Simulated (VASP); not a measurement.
# Zr3SiO8 (P-42m) in VASP: single point with PBEsol

Aim: the single point of Zr3SiO8 with PBEsol.

Everything below comes from runs of VASP 6.6.1. Logs are shortened: lines on timing, memory, paths and dates and some standing lists are left out, and cuts for length are marked.

## 1. The cell of the first run

The structure is tetragonal, space group P-42m (No. 111). Conventional cell: a = 5.062 Å, b = 5.062 Å, c = 5.203 Å, α = 90.00°, β = 90.00°, γ = 90.00°. Si (site symmetry -42m) has 8 O at 2.06 to 2.38 Å within 2.7 Å. Within 2.7 Å of Zr (site symmetry -42m) lie 8 O at 2.06 to 2.38 Å. Within 2.7 Å of Zr (site symmetry 222) lie 8 O at 2.06 to 2.38 Å. Within 2.7 Å of O (site symmetry m) lie 1 Si at 2.06 Å and 3 Zr at 2.06 to 2.38 Å and 6 O at 2.59 to 2.60 Å. Within 2.7 Å of O (site symmetry m) lie 3 Zr at 2.06 to 2.38 Å and 1 Si at 2.38 Å and 6 O at 2.59 to 2.60 Å.

## 2. Single point, PBEsol

Contents of INCAR:

```
ALGO = Normal
EDIFF = 1E-6
ENCUT = 600
GGA = PS
GGA_COMPAT = False
ISIF = 2
ISMEAR = 0
LASPH = True
LCHARG = False
LREAL = False
LWAVE = False
NBANDS = 56
NELM = 120
PREC = Accurate
SIGMA = 0.1
```

Contents of KPOINTS:

```
k-points
0
Gamma
  4 4 4
```

Contents of POSCAR:

```
Zr3SiO8
1.0
    3.5793674460      3.5793674460      0.0000000000
   -3.5793674460      3.5793674460      0.0000000000
    0.0000000000      0.0000000000      5.2028923773
Si Zr O
1 3 8
Direct
    0.0000000000      0.5000000000      0.5000000000
    0.5000000000      0.0000000000      0.5000000000
    0.0000000000      0.0000000000      0.0000000000
    0.5000000000      0.5000000000      0.0000000000
    0.2500000000      0.2500000000      0.6972078800
    0.7500000000      0.7500000000      0.6972078800
    0.2500000000      0.7500000000      0.8027921200
    0.7500000000      0.2500000000      0.8027921200
    0.2500000000      0.7500000000      0.3027921200
    0.7500000000      0.2500000000      0.3027921200
    0.2500000000      0.2500000000      0.1972078800
    0.7500000000      0.7500000000      0.1972078800
```

Potentials or basis: VASP PAW PBE potentials, release 64 (Si, Zr_sv, O).

Run with:

```
$ cat potpaw_PBE.64/Si/POTCAR potpaw_PBE.64/Zr_sv/POTCAR potpaw_PBE.64/O/POTCAR > POTCAR
$ mpirun -np 1 vasp_std > vasp.out
```

OUTCAR:

```text
EDIFF = 1E-6
   ENCUT = 600
   GGA = PS
   ISIF = 2
   ISMEAR = 0
   LASPH = True
   LREAL = False
   NELM = 120
   PREC = Accurate

 ion  position               nearest neighbor table
   1  0.000  0.500  0.500-   5 2.06   6 2.06   9 2.06  10 2.06   7 2.38   8 2.38  11 2.38  12 2.38

   2  0.500  0.000  0.500-   5 2.06   6 2.06   9 2.06  10 2.06   7 2.38   8 2.38  11 2.38  12 2.38
                             3 3.63   4 3.63   3 3.63   4 3.63   4 3.63   4 3.63   3 3.63   3 3.63
   3  0.000  0.000  0.000-   7 2.06   8 2.06  11 2.06  12 2.06   9 2.38  10 2.38   5 2.38   6 2.38
                             4 3.58   4 3.58   4 3.58   4 3.58   2 3.63   2 3.63   2 3.63   2 3.63
   4  0.500  0.500  0.000-   7 2.06   8 2.06  11 2.06  12 2.06   9 2.38  10 2.38   5 2.38   6 2.38
                             3 3.58   3 3.58   3 3.58   3 3.58   2 3.63   2 3.63   2 3.63   2 3.63
   5  0.250  0.250  0.697-   1 2.06   2 2.06   3 2.38   4 2.38
   6  0.750  0.750  0.697-   1 2.06   2 2.06   3 2.38   4 2.38
   7  0.250  0.750  0.803-   3 2.06   4 2.06   1 2.38   2 2.38
   8  0.750  0.250  0.803-   3 2.06   4 2.06   1 2.38   2 2.38
   9  0.250  0.750  0.303-   1 2.06   2 2.06   3 2.38   4 2.38
  10  0.750  0.250  0.303-   1 2.06   2 2.06   3 2.38   4 2.38
  11  0.250  0.250  0.197-   3 2.06   4 2.06   1 2.38   2 2.38
  12  0.750  0.750  0.197-   3 2.06   4 2.06   1 2.38   2 2.38

  LATTYP: Found a simple tetragonal cell.
 ALAT       =     5.0619899868
 C/A-ratio  =     1.0278353752

  Lattice vectors:

 A1 = (   3.5793674460,   3.5793674460,   0.0000000000)
 A2 = (  -3.5793674460,   3.5793674460,   0.0000000000)
 A3 = (   0.0000000000,   0.0000000000,   5.2028923773)

Analysis of symmetry for initial positions (statically):
=====================================================================
 Subroutine PRICEL returns:
 Original cell was already a primitive cell.

 Routine SETGRP: Setting up the symmetry group for a
 simple tetragonal supercell.

 Subroutine GETGRP returns: Found  8 space group operations
 (whereof  4 operations were pure point group operations)
 out of a pool of 16 trial point group operations.

The static configuration has the point symmetry D_2 .
 The point group associated with its full space group is D_2d.

Analysis of symmetry for dynamics (positions and initial velocities):
=====================================================================
 Subroutine PRICEL returns:
 Original cell was already a primitive cell.

 Routine SETGRP: Setting up the symmetry group for a
 simple tetragonal supercell.

 Subroutine GETGRP returns: Found  8 space group operations
 (whereof  4 operations were pure point group operations)
 out of a pool of 16 trial point group operations.

The dynamic configuration has the point symmetry D_2 .
 The point group associated with its full space group is D_2d.

 Subroutine INISYM returns: Found  8 space group operations
 (whereof  4 operations are pure point group operations),
 and found     1 'primitive' translations

----------------------------------------------------------------------------------------

                                     Primitive cell

  volume of cell :     133.3176

  direct lattice vectors                    reciprocal lattice vectors
     3.579367446  3.579367446  0.000000000     0.139689486  0.139689486  0.000000000
    -3.579367446  3.579367446  0.000000000    -0.139689486  0.139689486  0.000000000
     0.000000000  0.000000000  5.202892377     0.000000000  0.000000000  0.192200785

  length of vectors
     5.061989987  5.061989987  5.202892377     0.197550766  0.197550766  0.192200785

  position of ions in fractional coordinates (direct lattice)
     0.000000000  0.500000000  0.500000000
     0.500000000  0.000000000  0.500000000
     0.000000000  0.000000000  0.000000000
     0.500000000  0.500000000  0.000000000
     0.250000000  0.250000000  0.697207880
     0.750000000  0.750000000  0.697207880
     0.250000000  0.750000000  0.802792120
     0.750000000  0.250000000  0.802792120
     0.250000000  0.750000000  0.302792120
     0.750000000  0.250000000  0.302792120
     0.250000000  0.250000000  0.197207880
     0.750000000  0.750000000  0.197207880

  ion indices of the primitive-cell ions
   primitive index   ion index
                 1           1
                 2           2
                 3           3
                 4           4
                 5           5
                 6           6
                 7           7
                 8           8
                 9           9
                10          10
                11          11
                12          12

----------------------------------------------------------------------------------------

 KPOINTS: k-points

Automatic generation of k-mesh.
 Grid dimensions read from file:
 generate k-points for:    4    4    4

 Generating k-lattice:

  Cartesian coordinates                     Fractional coordinates (reciprocal lattice)
     0.034922372  0.034922372  0.000000000     0.250000000  0.000000000  0.000000000
    -0.034922372  0.034922372  0.000000000     0.000000000  0.250000000  0.000000000
     0.000000000  0.000000000  0.048050196     0.000000000  0.000000000  0.250000000

  Length of vectors
     0.049387692  0.049387692  0.048050196

  Shift w.r.t. Gamma in fractional coordinates (k-lattice)
     0.000000000  0.000000000  0.000000000

 Subroutine IBZKPT returns following result:
 ===========================================

 Found     18 irreducible k-points:

 Following reciprocal coordinates:
            Coordinates               Weight
  0.000000  0.000000  0.000000      1.000000
  0.250000  0.000000  0.000000      4.000000
  0.500000  0.000000  0.000000      2.000000
  0.250000  0.250000  0.000000      4.000000
  0.500000  0.250000  0.000000      4.000000
  0.500000  0.500000  0.000000      1.000000
[... 10 lines left out ...]
  0.500000  0.250000  0.500000      4.000000
  0.500000  0.500000  0.500000      1.000000
   k-points           NKPTS =     18   k-points in BZ     NKDIM =     18   number of bands    NBANDS=     56
   number of dos      NEDOS =    301   number of ions     NIONS =     12
   total plane-waves  NPLWV =  67200
   dimension x,y,z NGX =    40 NGY =   40 NGZ =   42
   dimension x,y,z NGXF=    80 NGYF=   80 NGZF=   84
   ions per type =               1   3   8
   NGX,Y,Z   is equivalent  to a cutoff of  13.14, 13.14, 13.42 a.u.
   NGXF,Y,Z  is equivalent  to a cutoff of  26.27, 26.27, 26.84 a.u.
 SYSTEM =  unknown system
   PREC   = accura    normal or accurate (medium, high low for compatibility)
   ISTART =      0    job   : 0-new  1-cont  2-samecut
   ICHARG =      2    charge: 1-file 2-atom 10-const
   ISPIN  =      1    spin polarized calculation?
   LNONCOLLINEAR =      F non collinear calculations
   LSORBIT =      F    spin-orbit coupling
   LASPH  =      T    aspherical Exc in radial PAW
   ENCUT  =  600.0 eV  44.10 Ry    6.64 a.u.  10.11 10.11 10.39*2*pi/ulx,y,z
   NELM   =    120;   NELMIN=  2; NELMDL= -5     # of ELM steps
   EDIFF  = 0.1E-05   stopping-criterion for ELM
   LREAL  =      F    real-space projection
   EDIFFG = 0.1E-04   stopping-criterion for IOM
   NSW    =      0    number of steps for IOM
   IBRION =     -1    ionic relax: 0-MD 1-quasi-New 2-CG
   NFREE  =      0    steps in history (QN), initial steepest desc. (CG)
   ISIF   =      2    stress and relaxation
   ISYM   =      2    0-nonsym 1-usesym 2-fastsym
   POTIM  = 0.5000    time-step for ionic-motion
   TEBEG  =    0.0;   TEEND  =   0.0 temperature during run
   PSTRESS=    0.0 pullay stress
   NELECT =      88.0000    total number of electrons
   NUPDOWN=      -1.0000    fix difference up-down
   EMIN   =  10.00;   EMAX   =-10.00  energy-range for DOS
   EFERMI =   0.00;   METHOD = LEGACY
   ISMEAR =     0;   SIGMA  =   0.10  broadening in eV -4-tet -1-fermi 0-gaus
   EFERMI_NEDOS =   21; number of points for ismear=-14 and -15
   IALGO  =     38    algorithm
   IMIX   =      4    mixing-type and parameters
     AMIX     =   0.40;   BMIX     =  1.00
     AMIX_MAG =   1.60;   BMIX_MAG =  1.00
  volume/ion in A,a.u.               =      11.11        74.97
  Fermi-wavevector in a.u.,A,eV,Ry     =   1.425410  2.693635 27.644246  2.031795
  Thomas-Fermi vector in A             =   2.545797
   LORBIT       =      0    0 simple, 1 ext, 2 COOP (PROOUT), +10 PAW based schemes
   GGA     = PS    functional components
   LHFCALC =     F    Hartree Fock is set to
   AEXX    =    0.0000 exact exchange contribution
   IVDW    =     0    specifies the selected vdW correction
   LEPSILON=     F    determine dielectric tensor
   LRPA    =     F    only Hartree local field effects (RPA)
 non-spin polarized calculation
 Gauss-broadening in eV      SIGMA  =   0.10
  energy-cutoff  :      600.00
  volume of cell :      133.32
 maximum number of plane-waves:      4481
   NGX = 21   NGY = 21   NGZ = 21

 number of electron      88.0000034 magnetization

 Free energy of the ion-electron system (eV)
  ---------------------------------------------------
  ext. energy  EPLUGINS =         0.00000000
  ---------------------------------------------------
  free energy    TOTEN  =      -109.92677323 eV

  energy without entropy =     -109.92677323  energy(sigma->0) =     -109.92677323

 E-fermi :   6.1718     XC(G=0): -11.7168

 val. band max:        5.7443556955   @ k =   0.5000   0.0000   0.0000
 cond. band min:       7.5382049168   @ k =   0.0000   0.0000   0.0000
 fundamental gap:      1.7938492213
 Fermi energy:         6.1717544129

 k-point     1 :       0.0000    0.0000    0.0000
  band No.  band energies     occupation
      1     -41.5457      2.00000
      2     -41.3847      2.00000
      3     -41.3498      2.00000
      4     -20.0527      2.00000
      5     -20.0527      2.00000
      6     -20.0418      2.00000
[... 1051 lines left out ...]
     55      12.9815      0.00000
     56      13.2733      0.00000

------------------------ aborting loop because EDIFF is reached ----------------------------------------

  FORCE on cell =-STRESS in cart. coord.  units (eV):
  Direction    XX          YY          ZZ          XY          YZ          ZX
  --------------------------------------------------------------------------------------
  -------------------------------------------------------------------------------------
  Total      -10.1374280    -10.1374280     -6.5192489     -0.0000000      0.0000000      0.0000000
  in kB     -121.8290790   -121.8290790    -78.3467056     -0.0000000      0.0000000      0.0000000
  external PRESSURE =    -107.3349545 kB  Pullay stress =       0.0000000 kB

 VOLUME and BASIS-vectors are now :
 -----------------------------------------------------------------------------
  energy-cutoff  :      600.00
  volume of cell :      133.32
      direct lattice vectors                 reciprocal lattice vectors
     3.579367446  3.579367446  0.000000000     0.139689486  0.139689486  0.000000000
    -3.579367446  3.579367446  0.000000000    -0.139689486  0.139689486  0.000000000
     0.000000000  0.000000000  5.202892377     0.000000000  0.000000000  0.192200785

 POSITION                                       TOTAL-FORCE (eV/Angst)
 -----------------------------------------------------------------------------------
     -1.78968      1.78968      2.60145         0.000000      0.000000     -0.000000
      1.78968      1.78968      2.60145         0.000000      0.000000     -0.000000
      0.00000      0.00000      0.00000         0.000000      0.000000     -0.000000
      0.00000      3.57937      0.00000         0.000000     -0.000000     -0.000000
      0.00000      1.78968      3.62750        -2.899655      0.000000     -1.259745
      0.00000      5.36905      3.62750         2.899655      0.000000     -1.259745
     -1.78968      3.57937      4.17684         0.000000      0.222199     -0.195088
      1.78968      3.57937      4.17684         0.000000     -0.222199     -0.195088
     -1.78968      3.57937      1.57539         0.000000     -2.899655      1.259745
      1.78968      3.57937      1.57539         0.000000      2.899655      1.259745
      0.00000      1.78968      1.02605         0.222199      0.000000      0.195088
      0.00000      5.36905      1.02605        -0.222199      0.000000      0.195088
 -----------------------------------------------------------------------------------
    total drift:                               -0.000000      0.000000     -0.000000

  FREE ENERGIE OF THE ION-ELECTRON SYSTEM (eV)
  ---------------------------------------------------
  free  energy   TOTEN  =      -109.9267732297 eV

  energy  without entropy=     -109.9267732297  energy(sigma->0) =     -109.92677323
```

It took 3.8 min on 1 thread of Oxide Virtual Turin-like, shared host; peak memory 0.28 GiB.

Results:

```yaml
Free_energy: -109.9268 eV
Pressure: -10.7 GPa
Largest_force: 3.161 eV/Å
Band_gap_on_the_k_mesh: 1.79 eV (least direct gap 1.88 eV)
```

Forces in eV/Å, atoms in the order of the input:
```
Si   0.000  0.000  0.000
Zr   0.000  0.000  0.000
Zr   0.000  0.000  0.000
Zr   0.000  0.000  0.000
O   -2.900  0.000 -1.260
O    2.900  0.000 -1.260
O    0.000  0.222 -0.195
O    0.000 -0.222 -0.195
O    0.000 -2.900  1.260
O    0.000  2.900  1.260
O    0.222  0.000  0.195
O   -0.222  0.000  0.195
```

Stress tensor (GPa, compression positive):
```
-12.18   0.00   0.00
  0.00 -12.18   0.00
  0.00   0.00  -7.83
```

Caveat: the cell stands under tension; the PAW data sets were made with another functional, which shifts forces and pressure a little. A k mesh can miss the band edges.
